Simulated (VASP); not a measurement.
Write the native input for VASP 6.6.1 that does the following.

```
Task                   : single point
Functional             : r2SCAN
Potentials or basis    : VASP PAW PBE potentials, release 64 (O, H, C, N)
Cutoff                 : 580 eV
k mesh                 : 1 × 1 × 1
Occupations            : fermi-dirac, width 0.05 eV
Spin                   : no spin polarisation
Dipole correction      : no
Further INCAR settings : ALGO = Normal; EDIFF = 1e-06; NBANDS = 39
```

H11C2NO4:

```xyz
18
Lattice="6.1064 0.0000 0.0000 0.0000 6.1064 0.0000 0.0000 0.0000 6.1064" Properties=species:S:1:pos:R:3 pbc="T T T"
O     0.8766    0.9549    3.5842
O     2.5925    4.4446    2.0409
O     0.9339    2.8139    6.7354
O     4.6600    2.3813    3.4859
H     1.1249    1.4673    4.3649
H     0.0796    1.3659    3.2907
H     2.1671    5.2339    2.4889
H     1.8658    3.8543    1.6825
H     1.6152    2.1895    6.4521
H     0.2794    2.3364    7.2725
H     3.9928    2.8535    3.0340
H     4.3423    2.3064    4.4320
H     2.4943    5.1815    4.9027
H     4.2425    5.0074    4.3443
H     3.5957    4.2529    5.8554
C     3.5610    5.1671    5.1699
C     3.9393    6.3220    5.8795
N     4.2584    7.3279    6.3365
```

One way to write it, as run:

POSCAR

```
H11C2NO4
1.0
    6.1064340000      0.0000000000      0.0000000000
    0.0000000000      6.1064340000      0.0000000000
    0.0000000000      0.0000000000      6.1064340000
O H C N
4 11 2 1
Direct
    0.1435535044      0.1563760453      0.5869546776
    0.4245522018      0.7278552425      0.3342212493
    0.1529370497      0.4608090417      1.1030005401
    0.7631295122      0.3899657312      0.5708569027
    0.1842155340      0.2402875393      0.7148034352
    0.0130354312      0.2236821032      0.5388906193
    0.3548879755      0.8571123507      0.4075864899
    0.3055465760      0.6311867122      0.2755290567
    0.2645078945      0.3585562376      1.0566068511
    0.0457550184      0.3826128310      1.1909569480
    0.6538677074      0.4672940050      0.4968529915
    0.7111024208      0.3776999801      0.7257918451
    0.4084708031      0.8485312377      0.8028744763
    0.6947590034      0.8200203261      0.7114299442
    0.5888379372      0.6964621250      0.9588902459
    0.5831554062      0.8461730693      0.8466316020
    0.6451064566      1.0353014542      0.9628369028
    0.6973628144      1.2000293461      1.0376759988
```

INCAR.step1

```
PREC     = Accurate       # precision mode
ENCUT    = 580            # plane-wave cutoff, eV
ISMEAR   = -1             # smearing method
SIGMA    = 0.05           # smearing width, eV
LREAL    = False          # projectors in reciprocal space
LASPH    = True           # aspherical terms in the spheres
NELM     = 120            # most SCF steps
NBANDS   = 39             # bands
GGA      = PE             # functional
ALGO     = Normal         # electronic algorithm
EDIFF    = 1E-5           # SCF threshold, eV
LWAVE    = True           # write WAVECAR
LCHARG   = False          # write CHGCAR
GGA_COMPAT= False
```

INCAR.step2

```
PREC     = Accurate       # precision mode
ENCUT    = 580            # plane-wave cutoff, eV
EDIFF    = 1E-6           # SCF threshold, eV
ISMEAR   = -1             # smearing method
SIGMA    = 0.05           # smearing width, eV
LREAL    = False          # projectors in reciprocal space
LASPH    = True           # aspherical terms in the spheres
NELM     = 120            # most SCF steps
ALGO     = Normal         # electronic algorithm
ISIF     = 2              # what is computed and relaxed
LWAVE    = False          # write WAVECAR
LCHARG   = False          # write CHGCAR
METAGGA  = R2SCAN         # meta-GGA
LMIXTAU  = True         
NBANDS   = 39             # bands
ISTART   = 1            
GGA_COMPAT= False
```

KPOINTS

```
Automatic mesh
0
Gamma
  1 1 1
```

Potentials or basis: VASP PAW PBE potentials, release 64 (O, H, C, N).

The run is started by

```sh
$ cat potpaw_PBE.64/O/POTCAR potpaw_PBE.64/H/POTCAR potpaw_PBE.64/C/POTCAR potpaw_PBE.64/N/POTCAR > POTCAR
$ cp INCAR.step1 INCAR
$ mpirun -np 1 vasp_gam > vasp.out
$ cp INCAR.step2 INCAR
$ mpirun -np 1 vasp_gam > vasp.out
```

It gave:

* Pressure: -0.6 GPa
* Largest force: 2.557 eV/Å

Caveat: the k points lie up to 1.03 Å⁻¹ apart, too coarse for converged energies, forces and pressures; the PAW data sets were made with another functional, which shifts forces and pressure a little.

It took 110 s on 1 thread of Intel Xeon 8481C, with other jobs on the host, peak memory 0.34 GiB.
